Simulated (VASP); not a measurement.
A run of VASP 6.6.1 is set up as follows.

File INCAR:

```
SYSTEM = TiC
PREC     = Accurate       ! precision mode
ENCUT    = 520            ! plane-wave cutoff, eV
EDIFF    = 1E-6           ! SCF threshold, eV
ISMEAR   = 0              ! smearing method
SIGMA    = 0.15           ! smearing width, eV
LREAL    = .FALSE.        ! projectors in reciprocal space
LASPH    = .TRUE.         ! aspherical terms in the spheres
NELM     = 60             ! most SCF steps
ALGO     = Normal         ! electronic algorithm
ISIF     = 2              ! what is computed and relaxed
LWAVE    = .FALSE.        ! write WAVECAR
LCHARG   = .FALSE.        ! write CHGCAR
GGA      = PE             ! functional
NBANDS   = 15             ! bands
```

The input KPOINTS:

```
Automatic mesh
0
G
  24 24 24
  0 0 0
```

File POSCAR:

```
TiC
1.0
    0.0000000000      2.2747846019      2.0581384493
    2.2747846019      0.0000000000      2.0581384493
    2.2747846019      2.2747846019      0.0000000000
Ti C
1 1
Direct
    0.0000000000      0.0000000000      0.0000000000
    0.5000000000      0.5000000000      0.5000000000
```

Potentials or basis: VASP PAW PBE potentials, release 64 (Ti_sv, C).

Run with:

```sh
$ cat potpaw_PBE.64/Ti_sv/POTCAR potpaw_PBE.64/C/POTCAR > POTCAR
$ mpirun -np 1 vasp_std > vasp.out
```

(1) Estimate the band gap on the k mesh.

(2) What does it give for the pressure?

Answers

(1) zero (bands 8 and 9 overlap by 2.12 eV).

(2) -6.0 GPa.

Caveat: the cell differs from its parent crystal (strain +0.050 along x and y, -0.050 along z); the stress differs along the axes, from -19 to 20 GPa.

Run time: the PBE single point behind this (2 atoms in its input) took 2.9 min of wall time on one MPI rank of Intel Xeon Platinum 8259CL (Skylake/Cascade Lake). The host was shared, so the time is rough.
